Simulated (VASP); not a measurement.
The system is CaF2.

```xyz
3
Lattice="0.0000 2.7127 2.7127 2.7127 0.0000 2.7127 2.7127 2.7127 0.0000" Properties=species:S:1:pos:R:3 pbc="T T T"
Ca    0.0000    0.0000    0.0000
F     4.0690    4.0690    4.0690
F     1.3563    1.3563    1.3563
```

Base run:

| Item | Value |
| --- | --- |
| Program | VASP 6.6.1 |
| Functional | LDA |
| Potentials or basis | VASP PAW LDA potentials, release 64 (Ca_sv, F) |
| Cutoff | 600 eV |
| k mesh | 8 × 8 × 8 |
| Occupations | fermi-dirac, width 0.05 eV |
| Spin | no spin polarisation |

Its results: band gap on the k mesh 7.02 eV (least direct gap 7.29 eV); pressure -4.6 GPa.

**Question.** The run is repeated on the same cell with these changes: functional from LDA to PBEsol; potentials or basis from VASP PAW LDA potentials, release 64 (Ca_sv, F) to VASP PAW PBE potentials, release 64 (Ca_sv, F). What comes out?

**Answer.** Band gap on the k mesh 7.21 eV (least direct gap 7.47 eV); pressure 0.0 GPa.

Caveats: the cell stands under tension (at least some runs); the PAW data sets were made with another functional, which shifts forces and pressure a little (at least some runs).

A k mesh can miss the band edges.

Wall-clock times with 3 atoms in the input: LDA single point, 38 s; PBEsol single point, 39 s. They ran on one MPI rank of Intel Xeon 8259CL. Launch command: `mpirun -np 1 vasp_std > vasp.out`. This isn't a like-for-like benchmark. The hosts were shared, so the times are rough.
